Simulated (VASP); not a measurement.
Write the native input for VASP 6.6.1 that does the following.

* Task: electric field gradients
* Functional: PBE
* Potentials or basis: VASP PAW PBE potentials, release 64 (Ti_sv, Si)
* Cutoff: 400 eV
* k mesh: 7 × 7 × 10
* Occupations: fermi-dirac, width 0.05 eV
* Spin: no spin polarisation
* Dipole correction: no
* Further INCAR settings: ALGO = Normal; EDIFF = 1e-08; NBANDS = 17

The structure of TiSi2 lies in POSCAR:

```
TiSi2
1.0
    4.3746400000      0.0000000000      0.0000000000
   -2.1873200000      3.7885500000      0.0000000000
    0.0000000000      0.0000000000      2.5610100000
Ti Si
1 2
Direct
    0.0000000000      0.0000000000      0.0000000000
    0.3333300000      0.6666700000      0.5000000000
    0.6666700000      0.3333300000      0.5000000000
```

These files were run (other wordings do the same):

INCAR

```
PREC     = Accurate       # precision mode
ENCUT    = 400            # plane-wave cutoff, eV
EDIFF    = 1E-8           # SCF threshold, eV
ISMEAR   = -1             # smearing method
SIGMA    = 0.05           # smearing width, eV
LREAL    = F              # projectors in reciprocal space
LASPH    = T              # aspherical terms in the spheres
NELM     = 120            # most SCF steps
ALGO     = Normal         # electronic algorithm
ISIF     = 2              # what is computed and relaxed
LWAVE    = F              # write WAVECAR
LCHARG   = F              # write CHGCAR
GGA      = PE             # functional
LEFG     = T            
NBANDS   = 17             # bands
GGA_COMPAT= F
```

KPOINTS

```
Automatic mesh
0
Gamma
  7 7 10
```

Potentials or basis: VASP PAW PBE potentials, release 64 (Ti_sv, Si).

The run is started by

```bash
$ cat potpaw_PBE.64/Ti_sv/POTCAR potpaw_PBE.64/Si/POTCAR > POTCAR
$ mpirun -np 1 vasp_std > vasp.out
```

Results of the run:

* Pressure: -0.5 GPa
* Band gap on the k mesh: zero (bands 10 and 11 overlap by 2.60 eV)
* Largest electric field gradient by atom: Ti -1.9; Si +13.3 V/Å²

Caveat: without QUAD_EFG the Cq values of the log hold for a quadrupole moment of 1 mb, not for the nuclei.

Wall time 31 s on 1 thread of Intel Xeon 8481C, with other jobs on the host, peak memory 0.17 GiB.
